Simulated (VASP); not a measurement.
Runs of VASP 6.6.1 on Si2Mo. The structure is that of space group I4/mmm (No. 139), or close to it. The cells are those of the table. 

```csv
cell,gap on the mesh (eV),pressure (GPa),largest force (eV/Å)
"a = 4.565 Å, angles 138.7, 138.7, 59.9°, 3 atoms",none,-6.4,0.35
"a = 4.474 Å, angles 138.7, 138.7, 59.9°, 3 atoms",none,(b),0.26
"a = 4.530, b = 4.530, c = 4.513 Å, angles 138.6, 138.6, 59.6°, 3 atoms",none,-2.3,0.32
"a = 4.624 Å, angles 138.7, 138.7, 59.9°, 3 atoms",none,-13.2,0.40
"a = 4.520 Å, angles 138.7, 138.7, 59.9°, 3 atoms",none,(a),0.31
```

Alike in all rows: task single point; level PBEsol; potentials or basis VASP PAW PBE potentials, release 64 (Si, Mo_sv); no spin polarisation; k mesh 16 × 16 × 16; cutoff (eV) 520; smearing fermi-dirac 0.08 eV.

Q: Fill in the values left out.

A: (a) -0.2; (b) 7.1.

Caveats: the PAW data sets were made with another functional, which shifts forces and pressure a little; the cell stands under tension (at least some runs); the cell stands under pressure (at least some runs).

A k mesh can miss the band edges, and the runs leave out spin-orbit coupling on Mo.

A gap of «none» marks levels without a gap at the run's occupations.

Timing: 5 timed runs behind this (PBEsol single point; inputs of 3 atoms) took 3.1 to 27 min of wall time each (median 3.3 min), on one MPI rank of AMD EPYC (Zen 3) or AMD EPYC 9R45 (Zen 5). Launch command: `mpirun -np 1 vasp_std > vasp.out`. The hosts were shared, so the times are rough.
